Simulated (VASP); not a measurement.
# Ta2N (P-3m1) in VASP: a series of runs, part 2 of 2

VASP 6.6.1.

### 3 Single point, LDA (11.92 Å³/atom)

Input file INCAR:

```
ALGO     = Normal         # electronic algorithm
EDIFF    = 1E-7           # SCF threshold, eV
ENCUT    = 520            # plane-wave cutoff, eV
GGA      = CA             # functional
ISIF     = 2              # what is computed and relaxed
ISMEAR   = 0              # smearing method
LASPH    = True           # aspherical terms in the spheres
LCHARG   = False          # write CHGCAR
LREAL    = False          # projectors in reciprocal space
LWAVE    = False          # write WAVECAR
NBANDS   = 20             # bands
NELM     = 60             # most SCF steps
PREC     = Accurate       # precision mode
SIGMA    = 0.15           # smearing width, eV
```

Input file KPOINTS:

```
k-points
0
Gamma
  18 18 10
```

Input file POSCAR:

```
Ta2N
1.0
    3.0314539719      0.0000000000      0.0000000000
   -1.5157269860      2.6253161501      0.0000000000
    0.0000000000      0.0000000000      4.4929179317
Ta N
2 1
Direct
    0.6666666667      0.3333333333      0.7466885012
    0.3333333333      0.6666666667      0.2533114988
    0.0000000000      0.0000000000      0.0000000000
```

Potentials or basis: VASP PAW LDA potentials, release 64 (Ta_pv, N).

The run is started by

```bash
> cat potpaw_LDA.64/Ta_pv/POTCAR potpaw_LDA.64/N/POTCAR > POTCAR
> mpirun -np 1 vasp_std > vasp.out
```

Wall time 3.1 min (1 thread of Intel Xeon Platinum 8259CL at 2.50GHz (Skylake/Cascade Lake), shared host); peak memory 0.31 GiB.

It converged, with:

```yaml
Free_energy: -37.2752 eV
Pressure: 34.1 GPa
Largest_force: 0.267 eV/Å
Band_gap_on_the_k_mesh: zero (an odd number of electrons rules out a gap without spin polarisation)
```

Forces in eV/Å, atoms in the order of the input:
```
Ta   0.000  0.000 -0.267
Ta   0.000  0.000  0.267
N    0.000  0.000  0.000
```

Stress tensor (GPa, compression positive):
```
28.85  0.00  0.00
 0.00 28.85  0.00
 0.00  0.00 44.62
```

Levels at points of the mesh, in eV from the Fermi level:
| k point | band 9 | band 10 | band 11 | band 12 | band 13 | band 14 | band 15 | band 16 | band 17 | band 18 |
| --- | --- | --- | --- | --- | --- | --- | --- | --- | --- | --- |
| (0.00, 0.00, 0.00) | -6.97 | -6.97 | -4.44 | -0.27 | -0.27 | -0.18 | -0.08 | -0.08 | 0.45 | 1.43 |
| (0.50, 0.00, 0.00) | -7.14 | -6.73 | -5.21 | -2.73 | -1.21 | 1.83 | 2.92 | 4.23 | 4.64 | 4.82 |
| (0.00, 0.00, 0.50) | -7.24 | -7.24 | -2.66 | -2.22 | -1.61 | -1.61 | 2.40 | 2.73 | 2.84 | 2.84 |
| (0.50, 0.00, 0.50) | -7.06 | -6.72 | -3.49 | -2.05 | -1.93 | 0.14 | 0.73 | 3.43 | 3.75 | 4.50 |

Caveat: the stress differs along the axes, from 29 to 45 GPa; spin-orbit coupling is left out, which moves the levels of the heavy elements.

### 4 Single point, LDA (11.92 Å³/atom)

Input file INCAR:

```
SYSTEM = Ta2N
  PREC = Accurate
  ENCUT = 520
  EDIFF = 1E-6
  ISMEAR = 0
  SIGMA = 0.15
  LREAL = .FALSE.
  LASPH = .TRUE.
  NELM = 60
  ALGO = Normal
  ISIF = 2
  LWAVE = .FALSE.
  LCHARG = .FALSE.
  NBANDS = 20
```

Input file KPOINTS:

```
regular mesh
0
G
  18 18 10
  0 0 0
```

Input file POSCAR:

```
Ta2N
1.0
    2.9253438958      0.0000000000      0.0000000000
   -1.4626719479      2.5334221285      0.0000000000
    0.0000000000      0.0000000000      4.8247696873
Ta N
2 1
Direct
    0.6666666667      0.3333333333      0.7466885012
    0.3333333333      0.6666666667      0.2533114988
    0.0000000000      0.0000000000      0.0000000000
```

The run is started by

```bash
> cat potpaw_LDA.64/Ta_pv/POTCAR potpaw_LDA.64/N/POTCAR > POTCAR
> mpirun -np 1 vasp_std > vasp.out
```

It took 3.6 min on 1 thread of Intel Xeon Platinum 8259CL at 2.50GHz (Skylake/Cascade Lake), shared host; peak memory 0.31 GiB.

The run converged. Its results:

```yaml
Free_energy: -37.2803 eV
Pressure: 34.2 GPa
Largest_force: 1.279 eV/Å
Band_gap_on_the_k_mesh: zero (an odd number of electrons rules out a gap without spin polarisation)
```

Forces on the atoms (eV/Å):
```
Ta   0.000  0.000 -1.279
Ta   0.000  0.000  1.279
N    0.000  0.000  0.000
```

Stress tensor (GPa, compression positive):
```
38.84  0.00  0.00
 0.00 38.84  0.00
 0.00  0.00 24.82
```

Levels at points of the mesh, in eV from the Fermi level:
```csv
k point,band 12,band 13,band 14,band 15,band 16,band 17
"(0.00, 0.00, 0.00)",-1.32,-0.29,-0.29,0.35,0.76,0.76
"(0.50, 0.00, 0.00)",-2.47,-1.02,1.43,2.82,4.67,4.77
"(0.00, 0.00, 0.50)",-2.80,-1.08,-1.08,1.82,2.68,2.68
"(0.50, 0.00, 0.50)",-1.92,-1.87,-0.39,1.15,4.42,4.65
```

Caveat: the stress differs along the axes, from 25 to 39 GPa; spin-orbit coupling is left out, which moves the levels of the heavy elements; forces of over 1 eV/Å act on the atoms, so gaps and moduli don't describe the material at rest.

### 5 Single point, LDA (11.92 Å³/atom)

Input file INCAR:

```
SYSTEM = Ta2N
ALGO = Normal ; EDIFF = 1E-6
ENCUT = 520 ; ISIF = 2
ISMEAR = 0 ; LASPH = .TRUE.
LCHARG = .FALSE. ; LREAL = .FALSE.
LWAVE = .FALSE. ; NBANDS = 20
NELM = 100 ; PREC = Accurate
SIGMA = 0.15
```

Input file KPOINTS:

```
k-points
0
G
  18 18 10
  0 0 0
```

Input file POSCAR:

```
Ta2N
1.0
    2.9779102979      0.0000000000      0.0000000000
   -1.4889551490      2.5789459682      0.0000000000
    0.0000000000      0.0000000000      4.6559383341
Ta N
2 1
Direct
    0.6666666667      0.3333333333      0.7466885012
    0.3333333333      0.6666666667      0.2533114988
    0.0000000000      0.0000000000      0.0000000000
```

The run is started by

```bash
> cat potpaw_LDA.64/Ta_pv/POTCAR potpaw_LDA.64/N/POTCAR > POTCAR
> mpirun -np 1 vasp_std > vasp.out
```

Run time: 2.6 min. Hardware: 1 thread of Intel Xeon Platinum 8259CL at 2.50GHz (Skylake/Cascade Lake), shared host; peak memory 0.31 GiB.

Results (log left out):

```yaml
Free_energy: -37.3366 eV
Pressure: 33.8 GPa
Largest_force: 0.771 eV/Å
Band_gap_on_the_k_mesh: zero (an odd number of electrons rules out a gap without spin polarisation)
```

Forces on the atoms (eV/Å):
```
Ta   0.000  0.000 -0.771
Ta   0.000  0.000  0.771
N    0.000  0.000  0.000
```

Levels at points of the mesh, in eV from the Fermi level:
```csv
k point,band 9,band 10,band 11,band 12,band 13,band 14,band 15,band 16,band 17,band 18
"(0.00, 0.00, 0.00)",-6.80,-6.80,-4.60,-0.79,-0.31,-0.31,0.30,0.30,0.41,1.42
"(0.50, 0.00, 0.00)",-7.06,-7.04,-5.25,-2.62,-1.14,2.17,2.31,4.44,4.77,5.16
"(0.00, 0.00, 0.50)",-7.01,-7.01,-3.08,-2.56,-1.35,-1.35,2.13,2.70,2.70,2.85
"(0.50, 0.00, 0.50)",-7.32,-6.69,-3.76,-2.01,-1.94,-0.16,0.92,3.91,4.16,4.83
```

Caveat: the cell stands under pressure; spin-orbit coupling is left out, which moves the levels of the heavy elements.

### 6 Single point, LDA (12.61 Å³/atom)

This run uses another cell than the first one, of 12.61 Å³/atom.

Input file INCAR:

```
PREC = Accurate ; ENCUT = 700
EDIFF = 1E-6 ; ISMEAR = 0
SIGMA = 0.15 ; LREAL = F
LASPH = T ; NELM = 120
ALGO = Normal ; ISIF = 2
LWAVE = F ; LCHARG = F
GGA = CA ; NBANDS = 22
GGA_COMPAT = F
```

Input file KPOINTS:

```
Automatic mesh
0
Gamma
  18 18 10
```

Input file POSCAR:

```
Ta2N
1.0
    3.1165908611      0.0000000000      0.0000000000
   -1.5582954306      2.6990468589      0.0000000000
    0.0000000000      0.0000000000      4.4972406126
Ta N
2 1
Direct
    0.6666666667      0.3333333333      0.7466885012
    0.3333333333      0.6666666667      0.2533114988
    0.0000000000      0.0000000000      0.0000000000
```

Potentials or basis: VASP PAW LDA potentials, release 64 (Ta_sv_GW, N).

The run is started by

```bash
> cat potpaw_LDA.64/Ta_sv_GW/POTCAR potpaw_LDA.64/N/POTCAR > POTCAR
> mpirun -np 1 vasp_std > vasp.out
```

Run time: 5.9 min. Hardware: 1 thread of Intel Xeon Platinum 8488C (Sapphire Rapids), shared host; peak memory 0.49 GiB.

The run converged. Its results:

* Free energy: -42.4957 eV
* Pressure: 10.8 GPa
* Largest force: 0.388 eV/Å
* Band gap on the k mesh: zero (an odd number of electrons rules out a gap without spin polarisation)

Forces on the atoms (eV/Å):
```
Ta   0.000  0.000  0.388
Ta   0.000  0.000 -0.388
N    0.000  0.000  0.000
```

Stress tensor (GPa, compression positive):
```
 3.60  0.00  0.00
 0.00  3.60  0.00
 0.00  0.00 25.30
```

Levels at points of the mesh, in eV from the Fermi level:
```tsv
k point	band 13	band 14	band 15	band 16	band 17	band 18
(0.00, 0.00, 0.00)	-4.44	-0.25	-0.25	-0.17	-0.17	0.15
(0.50, 0.00, 0.00)	-4.82	-2.69	-1.28	1.48	2.99	3.91
(0.00, 0.00, 0.50)	-2.28	-2.05	-1.59	-1.59	2.32	2.36
(0.50, 0.00, 0.50)	-3.12	-2.05	-1.95	0.31	0.61	2.96
```

Caveat: the stress differs along the axes, from 4 to 25 GPa; spin-orbit coupling is left out, which moves the levels of the heavy elements.

### 7 Summary

```tsv
potentials or basis	cell	cutoff (eV)	gap on the mesh (eV)	pressure (GPa)	largest force (eV/Å)
VASP PAW LDA potentials, release 64 (Ta_pv, N)	a = 2.899, b = 2.899, c = 4.912 Å, angles 90.0, 90.0, 120.0°, 3 atoms	520	none	34.6	1.53
VASP PAW LDA potentials, release 64 (Ta_pv, N)	a = 3.031, b = 3.031, c = 4.493 Å, angles 90.0, 90.0, 120.0°, 3 atoms	520	none	34.1	0.27
VASP PAW LDA potentials, release 64 (Ta_pv, N)	a = 2.925, b = 2.925, c = 4.825 Å, angles 90.0, 90.0, 120.0°, 3 atoms	520	none	34.2	1.28
VASP PAW LDA potentials, release 64 (Ta_pv, N)	a = 2.978, b = 2.978, c = 4.656 Å, angles 90.0, 90.0, 120.0°, 3 atoms	520	none	33.8	0.77
VASP PAW LDA potentials, release 64 (Ta_sv_GW, N)	a = 3.117, b = 3.117, c = 4.497 Å, angles 90.0, 90.0, 120.0°, 3 atoms	700	none	10.8	0.39
```

Alike in all rows: task single point; level LDA; no spin polarisation; k mesh 18 × 18 × 10; smearing gaussian 0.15 eV.

Caveats: spin-orbit coupling is left out, which moves the levels of the heavy elements; forces of over 1 eV/Å act on the atoms, so gaps and moduli don't describe the material at rest (at least some runs); the stress differs along the axes, from 21 to 42 GPa (at least some runs); the stress differs along the axes, from 29 to 45 GPa (at least some runs); the stress differs along the axes, from 25 to 39 GPa (at least some runs); the cell stands under pressure (at least some runs); the stress differs along the axes, from 4 to 25 GPa (at least some runs).

Absolute energies hang on the potentials; compare differences alone.
